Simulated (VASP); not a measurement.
The system is In3Sb.

```
In Sb
1.0
     4.83696    0.00000    0.00000
     0.00000    4.83696    0.00000
     0.00000    0.00000    4.83696
In Sb
3 1
Direct
  0.50000 0.50000 0.00000
  0.50000 0.00000 0.50000
  0.00000 0.50000 0.50000
  0.00000 0.00000 0.00000
```

Base run:

| Item | Value |
| --- | --- |
| Program | VASP 6.6.1 |
| Functional | PBEsol |
| Potentials or basis | VASP PAW PBE potentials, release 64 (In_d, Sb) |
| Cutoff | 520 eV |
| k mesh | 10 × 10 × 10 |
| Occupations | fermi-dirac, width 0.5 eV |
| Spin | no spin polarisation |

Its results: band gap on the k mesh zero (bands 22 and 23 overlap by 3.47 eV); pressure -2.1 GPa.

**Question.** The run is repeated on the same cell with these changes: occupations from fermi-dirac, width 0.5 eV to gaussian, width 0.05 eV. What comes out?

**Answer.** Band gap on the k mesh zero (bands 22 and 23 overlap by 3.54 eV); pressure -2.7 GPa.

Caveats: the PAW data sets were made with another functional, which shifts forces and pressure a little; spin-orbit coupling is left out, which moves the levels of the heavy elements; so wide a smearing shifts energies and pressures (at least some runs).

Timing: of two timed runs behind this (PBEsol single point; inputs of 4 atoms), the shorter took 63 s of wall time and the longer 65 s, on one MPI rank of Intel Xeon 6975P-C (Granite Rapids). Launch command: `mpirun -np 1 vasp_std > vasp.out`. The hosts were shared with other jobs.
